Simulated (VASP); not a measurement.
# Nb (C2/m) in VASP: a series of runs

Runs on Nb. Level: r2SCAN. Tasks: single point.

Program: VASP 6.6.1. These are calculated values, not measurements. Logs are shortened: lines on timing, memory, paths and dates and some standing lists are left out, and cuts for length are marked.

## Step 1: The cell of the first run

The typed cell holds 1 atom: a = 3.095 Å, b = 3.095 Å, c = 3.495 Å, α = 90.00°, β = 48.31°, γ = 120.00°.

## Step 2: Single point, r2SCAN

POSCAR reads:

```
Nb
1.0
    3.0509871709     -0.0251722469      0.5170212652
   -1.5472933907      2.6799907669      0.0000000000
    1.9064399766      1.1006836337      2.7141226295
Nb
1
Direct
    0.0000000000      0.0000000000      0.0000000000
```

INCAR.step1 reads:

```
PREC = Accurate ; ENCUT = 550
ISMEAR = 0 ; SIGMA = 0.1
LREAL = False ; LASPH = True
NELM = 120 ; NBANDS = 12
GGA = PE ; ALGO = Normal
EDIFF = 1E-5 ; LWAVE = True
LCHARG = False ; GGA_COMPAT = False
```

INCAR.step2 reads:

```
PREC = Accurate ; ENCUT = 550
EDIFF = 1E-6 ; ISMEAR = 0
SIGMA = 0.1 ; LREAL = False
LASPH = True ; NELM = 120
ALGO = Normal ; ISIF = 2
LWAVE = False ; LCHARG = False
METAGGA = R2SCAN ; LMIXTAU = True
NBANDS = 12 ; ISTART = 1
GGA_COMPAT = False
```

KPOINTS reads:

```
regular mesh
0
Gamma
  12 12 15
```

Potentials or basis: VASP PAW PBE potentials, release 64 (Nb_sv).

The run is started by

```sh
cat potpaw_PBE.64/Nb_sv/POTCAR > POTCAR
cp INCAR.step1 INCAR
mpirun -np 1 vasp_std > vasp.out
cp INCAR.step2 INCAR
mpirun -np 1 vasp_std > vasp.out
```

OUTCAR:

```text
PREC = Accurate
   ENCUT = 550
   EDIFF = 1E-6
   ISMEAR = 0
   LREAL = False
   LASPH = True
   NELM = 120
   ISIF = 2
   METAGGA = R2SCAN
   ISTART = 1

 ion  position               nearest neighbor table
   1  0.000  0.000  0.000-

  LATTYP: Found a base centered monoclinic cell.
 ALAT       =     4.4769084475
 B/A-ratio  =     0.6912329831
 C/A-ratio  =     0.7793470130
 COS(beta)  =    -0.6403174460

  Lattice vectors:

 A1 = (  -1.1445471943,   1.1258558806,   2.1971013643)
 A2 = (   0.4027461964,  -1.5541348863,   2.1971013643)
 A3 = (   2.6482409745,   1.5289626394,  -1.6800800991)

Analysis of symmetry for initial positions (statically):
=====================================================================
 Subroutine PRICEL returns:
 Original cell was already a primitive cell.

 Routine SETGRP: Setting up the symmetry group for a
 base centered monoclinic supercell.

 Subroutine GETGRP returns: Found  4 space group operations
 (whereof  4 operations were pure point group operations)
 out of a pool of  4 trial point group operations.

The static configuration has the point symmetry C_2h.

Analysis of symmetry for dynamics (positions and initial velocities):
=====================================================================
 Subroutine PRICEL returns:
 Original cell was already a primitive cell.

 Routine SETGRP: Setting up the symmetry group for a
 base centered monoclinic supercell.

 Subroutine GETGRP returns: Found  4 space group operations
 (whereof  4 operations were pure point group operations)
 out of a pool of  4 trial point group operations.

The dynamic configuration has the point symmetry C_2h.

 Subroutine INISYM returns: Found  4 space group operations
 (whereof  4 operations are pure point group operations),
 and found     1 'primitive' translations

----------------------------------------------------------------------------------------

                                     Primitive cell

  volume of cell :      18.5645

  direct lattice vectors                    reciprocal lattice vectors
     3.050987171 -0.025172247  0.517021265     0.391813281  0.226213503 -0.366953944
    -1.547293391  2.679990767  0.000000000     0.034334180  0.392958462 -0.183476972
     1.906439977  1.100683634  2.714122629    -0.074637673 -0.043092081  0.438345335

  length of vectors
     3.094586781  3.094586781  3.494635817     0.582533599  0.435039065  0.446737442

  position of ions in fractional coordinates (direct lattice)
     0.000000000  0.000000000  0.000000000

  ion indices of the primitive-cell ions
   primitive index   ion index
                 1           1

----------------------------------------------------------------------------------------

 KPOINTS: regular mesh

Automatic generation of k-mesh.
 Grid dimensions read from file:
 generate k-points for:   12   12   15

 Generating k-lattice:

  Cartesian coordinates                     Fractional coordinates (reciprocal lattice)
     0.032651107  0.018851125 -0.030579495     0.083333333 -0.000000000  0.000000000
     0.002861182  0.032746539 -0.015289748     0.000000000  0.083333333  0.000000000
    -0.004975845 -0.002872805  0.029223022    -0.000000000  0.000000000  0.066666667

  Length of vectors
     0.048544467  0.036253255  0.029782496

  Shift w.r.t. Gamma in fractional coordinates (k-lattice)
     0.000000000  0.000000000  0.000000000

 Subroutine IBZKPT returns following result:
 ===========================================

 Found    589 irreducible k-points:

 Following reciprocal coordinates:
            Coordinates               Weight
  0.000000  0.000000  0.000000      1.000000
  0.083333 -0.000000 -0.000000      2.000000
  0.166667 -0.000000  0.000000      2.000000
  0.250000 -0.000000  0.000000      2.000000
  0.333333 -0.000000  0.000000      2.000000
  0.416667 -0.000000  0.000000      2.000000
[... 16 lines left out ...]
  0.166667  0.250000  0.000000      4.000000
  0.250000  0.250000 -0.000000      4.000000
 [... further k-points ...]
   k-points           NKPTS =    589   k-points in BZ     NKDIM =    589   number of bands    NBANDS=     12
   number of dos      NEDOS =    301   number of ions     NIONS =      1
   total plane-waves  NPLWV =  16128
   dimension x,y,z NGX =    24 NGY =   24 NGZ =   28
   dimension x,y,z NGXF=    48 NGYF=   48 NGZF=   56
   ions per type =               1
   NGX,Y,Z   is equivalent  to a cutoff of  12.89, 12.89, 13.32 a.u.
   NGXF,Y,Z  is equivalent  to a cutoff of  25.79, 25.79, 26.64 a.u.
 SYSTEM =  unknown system
   PREC   = accura    normal or accurate (medium, high low for compatibility)
   ISTART =      1    job   : 0-new  1-cont  2-samecut
   ICHARG =      0    charge: 1-file 2-atom 10-const
   ISPIN  =      1    spin polarized calculation?
   LNONCOLLINEAR =      F non collinear calculations
   LSORBIT =      F    spin-orbit coupling
   LASPH  =      T    aspherical Exc in radial PAW
   ENCUT  =  550.0 eV  40.42 Ry    6.36 a.u.   5.92  5.92  6.68*2*pi/ulx,y,z
   NELM   =    120;   NELMIN=  2; NELMDL=  0     # of ELM steps
   EDIFF  = 0.1E-05   stopping-criterion for ELM
   LREAL  =      F    real-space projection
   EDIFFG = 0.1E-04   stopping-criterion for IOM
   NSW    =      0    number of steps for IOM
   IBRION =     -1    ionic relax: 0-MD 1-quasi-New 2-CG
   NFREE  =      0    steps in history (QN), initial steepest desc. (CG)
   ISIF   =      2    stress and relaxation
   ISYM   =      2    0-nonsym 1-usesym 2-fastsym
   POTIM  = 0.5000    time-step for ionic-motion
   TEBEG  =    0.0;   TEEND  =   0.0 temperature during run
   PSTRESS=    0.0 pullay stress
   NELECT =      13.0000    total number of electrons
   NUPDOWN=      -1.0000    fix difference up-down
   EMIN   =  10.00;   EMAX   =-10.00  energy-range for DOS
   EFERMI =   0.00;   METHOD = LEGACY
   ISMEAR =     0;   SIGMA  =   0.10  broadening in eV -4-tet -1-fermi 0-gaus
   EFERMI_NEDOS =   21; number of points for ismear=-14 and -15
   IALGO  =     38    algorithm
   IMIX   =      4    mixing-type and parameters
     AMIX     =   0.40;   BMIX     =  1.00
     AMIX_MAG =   1.60;   BMIX_MAG =  1.00
  volume/ion in A,a.u.               =      18.56       125.28
  Fermi-wavevector in a.u.,A,eV,Ry     =   1.453767  2.747221 28.755068  2.113438
  Thomas-Fermi vector in A             =   2.570995
   LORBIT       =      0    0 simple, 1 ext, 2 COOP (PROOUT), +10 PAW based schemes
   METAGGA = R2SCAN    functional components
   LHFCALC =     F    Hartree Fock is set to
   AEXX    =    0.0000 exact exchange contribution
   IVDW    =     0    specifies the selected vdW correction
   LEPSILON=     F    determine dielectric tensor
   LRPA    =     F    only Hartree local field effects (RPA)
 non-spin polarized calculation
 Gauss-broadening in eV      SIGMA  =   0.10
  energy-cutoff  :      550.00
  volume of cell :       18.56
 maximum number of plane-waves:       562
   NGX = 11   NGY = 11   NGZ = 13

 number of electron      13.0000000 magnetization

 Free energy of the ion-electron system (eV)
  ---------------------------------------------------
  ext. energy  EPLUGINS =         0.00000000
  ---------------------------------------------------
  free energy    TOTEN  =       -24.73886938 eV

  energy without entropy =      -24.73318507  energy(sigma->0) =      -24.73602723

 E-fermi :  10.8520     XC(G=0): -13.4095

 val. band max:       10.8465381571   @ k =   0.0833   0.0000   0.4667
 cond. band min:      10.8520635278   @ k =   0.0000   0.2500   0.2667
 fundamental gap:      0.0055253707
 Fermi energy:        10.8520153329

 k-point     1 :       0.0000    0.0000    0.0000
  band No.  band energies     occupation
      1     -45.4833      2.00000
      2     -20.3895      2.00000
      3     -19.9361      2.00000
      4     -19.7009      2.00000
      5       4.5507      2.00000
      6       9.7586      2.00000
      7      10.3534      2.00000
      8      13.0986      0.00000
      9      13.9631      0.00000
     10      15.1571      0.00000
     11      23.6060      0.00000
     12      26.2461      0.00000

 k-point     2 :       0.0833   -0.0000   -0.0000
  band No.  band energies     occupation
      1     -45.4495      2.00000
      2     -20.4367      2.00000
      3     -19.9945      2.00000
      4     -19.8433      2.00000
      5       5.0873      2.00000
      6       9.8907      2.00000
      7      10.6307      1.99825
      8      13.0536      0.00000
      9      13.2851      0.00000
     10      14.9760      0.00000
     11      24.4208      0.00000
     12      27.1859      0.00000

 k-point     3 :       0.1667   -0.0000    0.0000
  band No.  band energies     occupation
      1     -45.3581      2.00000
      2     -20.5561      2.00000
      3     -20.2015      2.00000
      4     -20.1541      2.00000
      5       6.4622      2.00000
      6      10.2068      2.00000
      7      11.4213      0.00000
      8      11.7857      0.00000
      9      13.1031      0.00000
     10      14.8234      0.00000
     11      26.1090      0.00000
     12      27.7194      0.00000
[... 286 lines left out ...]
 k-point    23 :       0.1667    0.2500    0.0000
  band No.  band energies     occupation
      1     -45.1668      2.00000
      2     -21.3020      2.00000
      3     -20.6156      2.00000
      4     -20.2077      2.00000
      5       7.8471      2.00000
      6       9.7437      2.00000
      7      10.4074      2.00000
      8      13.1786      0.00000
      9      15.7342      0.00000
     10      17.0987      0.00000
     11      23.5578      0.00000
     12      26.0811      0.00000

 k-point    24 :       0.2500    0.2500   -0.0000
  band No.  band energies     occupation
      1     -45.0939      2.00000
      2     -21.3428      2.00000
      3     -20.6795      2.00000
      4     -20.5178      2.00000
      5       8.0315      2.00000
      6       8.9933      2.00000
      7      11.4570      0.00000
      8      12.6273      0.00000
      9      16.4031      0.00000
     10      19.3070      0.00000
     11      22.7635      0.00000
     12      24.1913      0.00000

 [... further k-points ...]

------------------------ aborting loop because EDIFF is reached ----------------------------------------

  FORCE on cell =-STRESS in cart. coord.  units (eV):
  Direction    XX          YY          ZZ          XY          YZ          ZX
  --------------------------------------------------------------------------------------
  -------------------------------------------------------------------------------------
  Total       -0.9507770      0.2221346     -0.0679413     -1.0157712     -0.1496311     -0.2591688
  in kB      -82.0551082     19.1709313     -5.8635545    -87.6643217    -12.9136478    -22.3671031
  external PRESSURE =     -22.9159105 kB  Pullay stress =       0.0000000 kB

 VOLUME and BASIS-vectors are now :
 -----------------------------------------------------------------------------
  energy-cutoff  :      550.00
  volume of cell :       18.56
      direct lattice vectors                 reciprocal lattice vectors
     3.050987171 -0.025172247  0.517021265     0.391813281  0.226213503 -0.366953944
    -1.547293391  2.679990767  0.000000000     0.034334180  0.392958462 -0.183476972
     1.906439977  1.100683634  2.714122629    -0.074637673 -0.043092081  0.438345335

 POSITION                                       TOTAL-FORCE (eV/Angst)
 -----------------------------------------------------------------------------------
      0.00000      0.00000      0.00000         0.000000      0.000000      0.000000
 -----------------------------------------------------------------------------------
    total drift:                               -0.000000      0.000000     -0.000000

  FREE ENERGIE OF THE ION-ELECTRON SYSTEM (eV)
  ---------------------------------------------------
  free  energy   TOTEN  =       -24.7388693814 eV

  energy  without entropy=      -24.7331850687  energy(sigma->0) =      -24.73602723
```

Wall time 8 min (1 thread of Oxide Virtual Turin-like, shared host); peak memory 0.23 GiB.

What came out:

```
Free energy            : -24.7389 eV
Pressure               : -2.3 GPa
Band gap on the k mesh : zero (an odd number of electrons rules out a gap without spin polarisation)
```

Caveat: the stress differs along the axes, from -8 to 2 GPa; the PAW data sets were made with another functional, which shifts forces and pressure a little.

## Step 3: Single point, r2SCAN

POSCAR is that of step 2.

INCAR.step1 reads:

```
SYSTEM = Nb
  PREC = Accurate
  ENCUT = 550
  ISMEAR = 0
  SIGMA = 0.1
  LREAL = .False.
  LASPH = .True.
  NELM = 120
  NBANDS = 12
  ISYM = 0
  GGA = PE
  ALGO = Normal
  EDIFF = 1E-5
  LWAVE = .True.
  LCHARG = .False.
  GGA_COMPAT = .False.
```

INCAR.step2 reads:

```
SYSTEM = Nb
  PREC = Accurate
  ENCUT = 550
  EDIFF = 1E-6
  ISMEAR = 0
  SIGMA = 0.1
  LREAL = .False.
  LASPH = .True.
  NELM = 120
  ALGO = Normal
  ISIF = 2
  LWAVE = .False.
  LCHARG = .False.
  METAGGA = R2SCAN
  LMIXTAU = .True.
  NBANDS = 12
  ISYM = 0
  ISTART = 1
  GGA_COMPAT = .False.
```

KPOINTS reads:

```
Automatic mesh
0
Gamma
  12 12 15
  0 0 0
```

Potentials or basis: VASP PAW PBE potentials, release 64 (Nb_sv).

The run is started by

```sh
cat potpaw_PBE.64/Nb_sv/POTCAR > POTCAR
cp INCAR.step1 INCAR
mpirun -np 1 vasp_std > vasp.out
cp INCAR.step2 INCAR
mpirun -np 1 vasp_std > vasp.out
```

OUTCAR:

```text
SYSTEM = Nb
   PREC = Accurate
   ENCUT = 550
   EDIFF = 1E-6
   ISMEAR = 0
   LREAL = .False.
   LASPH = .True.
   NELM = 120
   ISIF = 2
   METAGGA = R2SCAN
   ISYM = 0
   ISTART = 1

 ion  position               nearest neighbor table
   1  0.000  0.000  0.000-

IMPORTANT INFORMATION: All symmetrisations will be switched off!
NOSYMM: (Re-)initialisation of all symmetry stuff for point group C_1.

----------------------------------------------------------------------------------------

                                     Primitive cell

  volume of cell :      18.5645

  direct lattice vectors                    reciprocal lattice vectors
     3.050987171 -0.025172247  0.517021265     0.391813281  0.226213503 -0.366953944
    -1.547293391  2.679990767  0.000000000     0.034334180  0.392958462 -0.183476972
     1.906439977  1.100683634  2.714122629    -0.074637673 -0.043092081  0.438345335

  length of vectors
     3.094586781  3.094586781  3.494635817     0.582533599  0.435039065  0.446737442

  position of ions in fractional coordinates (direct lattice)
     0.000000000  0.000000000  0.000000000

  ion indices of the primitive-cell ions
   primitive index   ion index
                 1           1

----------------------------------------------------------------------------------------

 KPOINTS: Automatic mesh

Automatic generation of k-mesh.
 Grid dimensions read from file:
 generate k-points for:   12   12   15

 Generating k-lattice:

  Cartesian coordinates                     Fractional coordinates (reciprocal lattice)
     0.032651107  0.018851125 -0.030579495     0.083333333 -0.000000000  0.000000000
     0.002861182  0.032746539 -0.015289748     0.000000000  0.083333333  0.000000000
    -0.004975845 -0.002872805  0.029223022    -0.000000000  0.000000000  0.066666667

  Length of vectors
     0.048544467  0.036253255  0.029782496

  Shift w.r.t. Gamma in fractional coordinates (k-lattice)
     0.000000000  0.000000000  0.000000000

[... 75 lines left out ...]
   METAGGA = R2SCAN    functional components
   LHFCALC =     F    Hartree Fock is set to
   AEXX    =    0.0000 exact exchange contribution
   IVDW    =     0    specifies the selected vdW correction
   LEPSILON=     F    determine dielectric tensor
   LRPA    =     F    only Hartree local field effects (RPA)
 non-spin polarized calculation
 Gauss-broadening in eV      SIGMA  =   0.10
  energy-cutoff  :      550.00
  volume of cell :       18.56
 maximum number of plane-waves:       562
   NGX = 11   NGY = 11   NGZ = 13

 number of electron      13.0000000 magnetization

 Free energy of the ion-electron system (eV)
  ---------------------------------------------------
  ext. energy  EPLUGINS =         0.00000000
  ---------------------------------------------------
  free energy    TOTEN  =       -24.73886934 eV

  energy without entropy =      -24.73318491  energy(sigma->0) =      -24.73602713

 E-fermi :  10.8520     XC(G=0): -13.4097

 val. band max:       10.8464509162   @ k =   0.0833   0.0000   0.4667
 cond. band min:      10.8519924648   @ k =  -0.2500   0.2500  -0.2667
 fundamental gap:      0.0055415486
 Fermi energy:        10.8519701753

 k-point     1 :       0.0000    0.0000    0.0000
  band No.  band energies     occupation
      1     -45.4832      2.00000
      2     -20.3895      2.00000
      3     -19.9360      2.00000
      4     -19.7008      2.00000
      5       4.5505      2.00000
      6       9.7586      2.00000
      7      10.3534      2.00000
      8      13.0985      0.00000
      9      13.9630      0.00000
     10      15.1570      0.00000
     11      23.6059      0.00000
     12      26.2462      0.00000
[... 331 lines left out ...]
 k-point    24 :       0.1667    0.1667    0.0000
  band No.  band energies     occupation
      1     -45.2230      2.00000
      2     -21.0166      2.00000
      3     -20.5893      2.00000
      4     -20.1738      2.00000
      5       7.8881      2.00000
      6       9.7761      2.00000
      7      10.2998      2.00000
      8      13.2777      0.00000
      9      14.5880      0.00000
     10      15.4463      0.00000
     11      24.6367      0.00000
     12      27.3650      0.00000

 [... further k-points ...]

------------------------ aborting loop because EDIFF is reached ----------------------------------------

  FORCE on cell =-STRESS in cart. coord.  units (eV):
  Direction    XX          YY          ZZ          XY          YZ          ZX
  --------------------------------------------------------------------------------------
  -------------------------------------------------------------------------------------
  Total       -0.9541879      0.2192307     -0.0704778     -1.0161502     -0.1497569     -0.2593911
  in kB      -82.3494872     18.9203174     -6.0824609    -87.6970316    -12.9245020    -22.3862875
  external PRESSURE =     -23.1705435 kB  Pullay stress =       0.0000000 kB

 VOLUME and BASIS-vectors are now :
 -----------------------------------------------------------------------------
  energy-cutoff  :      550.00
  volume of cell :       18.56
      direct lattice vectors                 reciprocal lattice vectors
     3.050987171 -0.025172247  0.517021265     0.391813281  0.226213503 -0.366953944
    -1.547293391  2.679990767  0.000000000     0.034334180  0.392958462 -0.183476972
     1.906439977  1.100683634  2.714122629    -0.074637673 -0.043092081  0.438345335

 POSITION                                       TOTAL-FORCE (eV/Angst)
 -----------------------------------------------------------------------------------
      0.00000      0.00000      0.00000        -0.000000      0.000000      0.000000
 -----------------------------------------------------------------------------------
    total drift:                               -0.000000      0.000000      0.000000

  FREE ENERGIE OF THE ION-ELECTRON SYSTEM (eV)
  ---------------------------------------------------
  free  energy   TOTEN  =       -24.7388693390 eV

  energy  without entropy=      -24.7331849121  energy(sigma->0) =      -24.73602713
```

OUTCAR.step1:

```text
SYSTEM = Nb
   PREC = Accurate
   ENCUT = 550
   ISMEAR = 0
   LREAL = .False.
   LASPH = .True.
   NELM = 120
[... 539 lines left out ...]
 -----------------------------------------------------------------------------------
      0.00000      0.00000      0.00000         0.000001     -0.000001     -0.000002
 -----------------------------------------------------------------------------------
    total drift:                                0.000001     -0.000001     -0.000002

  FREE ENERGIE OF THE ION-ELECTRON SYSTEM (eV)
  ---------------------------------------------------
  free  energy   TOTEN  =       -10.1072019400 eV

  energy  without entropy=      -10.1010746545  energy(sigma->0) =      -10.10413830
```

Wall time 16 min (1 thread of Oxide Virtual Turin-like, shared host); peak memory 0.33 GiB.

Results:

```yaml
Free_energy: -24.7389 eV
Pressure: -2.3 GPa
Band_gap_on_the_k_mesh: zero (an odd number of electrons rules out a gap without spin polarisation)
```

Stress tensor (GPa, compression positive):
```
-8.23 -8.77 -2.24
-8.77  1.89 -1.29
-2.24 -1.29 -0.61
```

Caveat: the stress differs along the axes, from -8 to 2 GPa; the PAW data sets were made with another functional, which shifts forces and pressure a little.
